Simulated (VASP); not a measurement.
Set up this calculation in VASP 6.6.1, as the native input.

- Task: relaxation of cell and atoms
- Functional: PBEsol
- Potentials or basis: VASP PAW PBE potentials, release 64 (Ti_sv, O)
- Cutoff: 600 eV
- k mesh: 6 × 6 × 4
- Occupations: gaussian, width 0.02 eV
- Spin: no spin polarisation
- Dipole correction: no
- Further INCAR settings: ALGO = Normal; EDIFF = 1e-07; IBRION = 2; EDIFFG = -0.005; NSW = 100; ISIF = 3

The structure of TiO2 lies in POSCAR:

```
TiO2
1.0
    5.6291551189      0.0000000000      0.0000000000
   -2.8145775594      4.8749913348      0.0000000000
    0.0000000000      0.0000000000      6.1667743651
Ti O
3 6
Direct
    0.4779773228      0.0000000000      0.3333333333
    0.0000000000      0.4779773228      0.6666666667
    0.5220226772      0.5220226772      0.0000000000
    0.4222591986      0.2533702797      0.1993896356
    0.7466297203      0.1688889189      0.5327229689
    0.8311110811      0.5777408014      0.8660563022
    0.2533702797      0.4222591986      0.8006103644
    0.1688889189      0.7466297203      0.4672770311
    0.5777408014      0.8311110811      0.1339436978
```

One way to write it, as run:

INCAR

```
SYSTEM = TiO2
ALGO = Normal
EDIFF = 1E-7
EDIFFG = -0.005
ENCUT = 600
GGA = PS
IBRION = 2
ISIF = 3
ISMEAR = 0
LASPH = .True.
LCHARG = .False.
LREAL = .False.
LWAVE = .False.
NELM = 80
NSW = 100
PREC = Accurate
SIGMA = 0.02
```

KPOINTS

```
k-points
0
Gamma
  6 6 4
  0 0 0
```

Potentials or basis: VASP PAW PBE potentials, release 64 (Ti_sv, O).

Run with:

```bash
$ cat potpaw_PBE.64/Ti_sv/POTCAR potpaw_PBE.64/O/POTCAR > POTCAR
$ mpirun -np 1 vasp_std > vasp.out
```

It gave:

The relaxed volume is 18.87 Å³/atom. The relaxed cell is a = 5.641 Å, b = 5.641 Å, c = 6.164 Å, α = 90.00°, β = 90.00°, γ = 120.00°. The space group after relaxing (to 0.1 Å) is P3_121 (No. 152). The energy gained by relaxing is 0.1 meV/atom. The ionic steps are 8, the pressure after relaxing is 0.0 GPa and the band gap on the k mesh is 3.52 eV (least direct gap 3.53 eV).

Caveat: the PAW data sets were made with another functional, which shifts forces and pressure a little.

It took 18 min on 1 thread of AMD EPYC 7R13 Processor (Zen 3), with other jobs on the host, peak memory 0.41 GiB.
